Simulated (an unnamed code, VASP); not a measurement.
# Two plane-wave programs on Y3AlN4

Contents of INCAR:

```
SYSTEM = Y3AlN4
ALGO = Normal
EDIFF = 1E-6
EDIFFG = -0.04
ENCUT = 600
GGA = PE
IBRION = 2
ISIF = 3
ISMEAR = 0
LASPH = .TRUE.
LCHARG = .FALSE.
LREAL = .FALSE.
LWAVE = .FALSE.
NELM = 80
NSW = 90
PREC = Accurate
SIGMA = 0.1
```

The input KPOINTS:

```
k-points
0
G
  6 6 6
  0 0 0
```

POSCAR

```
Y3AlN4
1.0
   -2.5199089000      2.5199089000      5.0398178000
    2.5199089000     -2.5199089000      5.0398178000
    2.5199089000      2.5199089000     -5.0398178000
Y Al N
3 1 4
Direct
    0.7500000000      0.2500000000      0.5000000000
    0.2500000000      0.7500000000      0.5000000000
    0.5000000000      0.5000000000      0.0000000000
    0.0000000000      0.0000000000      0.0000000000
    0.5000000000      0.0000000000      0.5000000000
    0.0000000000      0.5000000000      0.5000000000
    0.2500000000      0.2500000000      0.0000000000
    0.7500000000      0.7500000000      0.0000000000
```

Input for the unnamed code:

```yaml
crystal:
  lattice:
    - [-2.5199089, 2.5199089, 5.0398178]
    - [2.5199089, -2.5199089, 5.0398178]
    - [2.5199089, 2.5199089, -5.0398178]
  atoms:
    - { symbol: "Y", position: [0.75, 0.25, 0.5] }
    - { symbol: "Y", position: [0.25, 0.75, 0.5] }
    - { symbol: "Y", position: [0.5, 0.5, 0.0] }
    - { symbol: Al, position: [0.0, 0.0, 0.0] }
    - { symbol: "N", position: [0.5, 0.0, 0.5] }
    - { symbol: "N", position: [0.0, 0.5, 0.5] }
    - { symbol: "N", position: [0.25, 0.25, 0.0] }
    - { symbol: "N", position: [0.75, 0.75, 0.0] }
basis:
  ecutwfc: 420
kpoints:
  mp_grid: { grid: [6, 6, 6] }
hamiltonian:
  xc: pbe
scf:
  occupations: { method: gaussian, width: 0.1 }
  lower_state_search: "off"
output:
  forces: true
  stress: true
  eigenvalues: true
relax:
  adjacent_minimum: "off"
  f_tol: 0.04
  max_steps: 70
  cell: { stress_tol: 0.4 }
```

Alike in both runs: task relaxation of cell and atoms; functional PBE; k mesh 6 × 6 × 6; occupations gaussian, width 0.1 eV; no spin polarisation.

|  | VASP | unnamed code |
| --- | --- | --- |
| version | VASP 6.6.1 | unnamed code |
| potentials or method | VASP PAW PBE potentials, release 64 (Y_sv, Al, N) | scalar-relativistic, plane waves, PAW |
| plane-wave cutoff (eV) | 600 | 420 |
| valence electrons in the cell | 56 | 56 |

|  | VASP | unnamed code | unnamed code less VASP |
| --- | --- | --- | --- |
| gap on the k mesh at the Fermi level, each at its own relaxed structure (eV) | 0.48 | 0.47 | -0.005 |
| relaxed volume (Å³/atom) | 13.47 | 13.49 | +0.025 |
| relaxed length of the cell vector where the two differ most in proportion (Å) | 5.765 | 5.765 | -0.0001 |

Noted on VASP's run: the volume moved by over 15 %.

Run times:

|  | unnamed code | VASP |
| --- | --- | --- |
| wall time | 54 s | not given |
| run on | 1 thread | 1 core |
| processor | Intel Xeon Platinum 8488C (Sapphire Rapids) | virtual AMD Turin |
| launch command | `dft run input.yaml --threads 1 --pin off --max-ram 2560MiB --backend cpu --events-out ev --progress --plain --runs-dir out` | `mpirun -np 1 vasp_std > vasp.out` |

Each run was timed once on a host shared with other jobs, which can slow it. The unnamed code's time covers its whole relaxation, of 8 steps. The unnamed code was a development build.
